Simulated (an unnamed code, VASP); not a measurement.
**GaP in VASP and in the unnamed code**

File POSCAR:

```
GaP
1.0
    4.0740339221      0.0000000000      0.0000000000
    0.0000000000      5.7615540508      0.0000000000
    0.0000000000      0.0000000000      3.8231909252
Ga P
2 2
Direct
    0.0000000000      0.0029366104      0.0000000000
    0.5000000000      0.5029366104      0.5000000000
    0.5000000000      0.2470633896      0.0000000000
    0.0000000000      0.7470633896      0.5000000000
```

File INCAR.step1:

```
SYSTEM = GaP
PREC     = Accurate       ! precision mode
ENCUT    = 550            ! plane-wave cutoff, eV
ISMEAR   = 0              ! smearing method
SIGMA    = 0.02           ! smearing width, eV
LREAL    = .FALSE.        ! projectors in reciprocal space
LASPH    = .TRUE.         ! aspherical terms in the spheres
NELM     = 120            ! most SCF steps
NBANDS   = 26             ! bands
GGA      = PE             ! functional
ALGO     = Normal         ! electronic algorithm
EDIFF    = 1E-5           ! SCF threshold, eV
LWAVE    = .TRUE.         ! write WAVECAR
LCHARG   = .FALSE.        ! write CHGCAR
GGA_COMPAT= .FALSE.
```

INCAR.step2

```
SYSTEM = GaP
PREC     = Accurate       ! precision mode
ENCUT    = 550            ! plane-wave cutoff, eV
EDIFF    = 1E-6           ! SCF threshold, eV
ISMEAR   = 0              ! smearing method
SIGMA    = 0.02           ! smearing width, eV
LREAL    = .FALSE.        ! projectors in reciprocal space
LASPH    = .TRUE.         ! aspherical terms in the spheres
NELM     = 120            ! most SCF steps
ALGO     = Normal         ! electronic algorithm
ISIF     = 2              ! what is computed and relaxed
LWAVE    = .FALSE.        ! write WAVECAR
LCHARG   = .FALSE.        ! write CHGCAR
METAGGA  = R2SCAN         ! meta-GGA
LMIXTAU  = .TRUE.       
NBANDS   = 26             ! bands
ISTART   = 1            
GGA_COMPAT= .FALSE.
```

Contents of KPOINTS:

```
Automatic mesh
0
G
  8 6 8
  0 0 0
```

Input for the unnamed code:

```yaml
crystal:
  lattice:
    - [4.0740339221, 0.0, 0.0]
    - [0.0, 5.7615540508, 0.0]
    - [0.0, 0.0, 3.8231909252]
  atoms:
    - { symbol: Ga, position: [0.0, 0.0029366104, 0.0] }
    - { symbol: P, position: [0.5, 0.2470633896, 0.0] }
    - { symbol: Ga, position: [0.5, 0.5029366104, 0.5] }
    - { symbol: P, position: [0.0, 0.7470633896, 0.5] }
basis:
  ecutwfc: 500
kpoints:
  mp_grid: { grid: [8, 6, 8] }
  band_path:
    path:
      - [[0.0, 0.0, 0.0], [0.0, -1.0, 0.0], [0.0, -1.0, 0.27983783]]
      - [[0.0, 0.0, 0.72016217], [0.0, 0.0, 0.0], [-0.75, 0.0, 0.0]]
      - [[-0.25, -1.0, 0.0], [0.0, -1.0, 0.0]]
      - [[0.0, 0.0, 0.0], [0.0, -0.5, 0.5], [-0.5, -0.5, 0.5], [-0.5, -0.5, 0.0], [0.0, 0.0, 0.0], [-0.5, 0.0, 0.5], [-0.5, -0.5, 0.5]]
    npoints: 10
hamiltonian:
  xc: r2scan
  pseudopotentials: { kind: paw, paw: { folder: soft_1 } }
scf:
  occupations: { method: gaussian, width: 0.02 }
  n_extra_bands: 8
output:
  forces: true
  stress: true
  eigenvalues: true
```

Alike in both runs: task single point; functional r2SCAN; k mesh 8 × 6 × 8; occupations gaussian, width 0.02 eV; no spin polarisation.

|  | VASP | unnamed code |
| --- | --- | --- |
| version | VASP 6.6.1 | unnamed code |
| potentials or method | VASP PAW PBE potentials, release 64 (Ga_d, P), cutoff 550 eV | scalar-relativistic, plane waves, PAW |
| valence electrons in the cell | 36 | 36 |

The unnamed code gave:

* gap on the k mesh at the Fermi level (eV): 1.08
* least direct gap on the mesh (eV): 1.08
* pressure (GPa): -7.0
* rms of the force components (eV/Å): 0.021

Problem. What did VASP give for the same quantities?

Solution. gap on the k mesh at the Fermi level (eV): 1.06; least direct gap on the mesh (eV): 1.06; pressure (GPa): -7.1; rms of the force components (eV/Å): 0.018.

VASP's potentials were made for PBE, not for r2SCAN.

Run times:

|  | VASP | unnamed code |
| --- | --- | --- |
| wall time | not given | 28 s |
| run on | 1 core | 2 threads |
| processor | Intel Xeon 6975P-C (Granite Rapids) | AMD EPYC 7R13 (Zen 3) |
| launch command | `mpirun -np 1 vasp_std > vasp.out` | `dft run input.yaml --threads 2 --pin off --max-ram 32768MiB --backend cpu --events-out ev --progress --plain --runs-dir out` |

Each run was timed once on a host shared with other jobs, which can slow it. A run may also have computed things that aren't shown. The unnamed code was a development build.
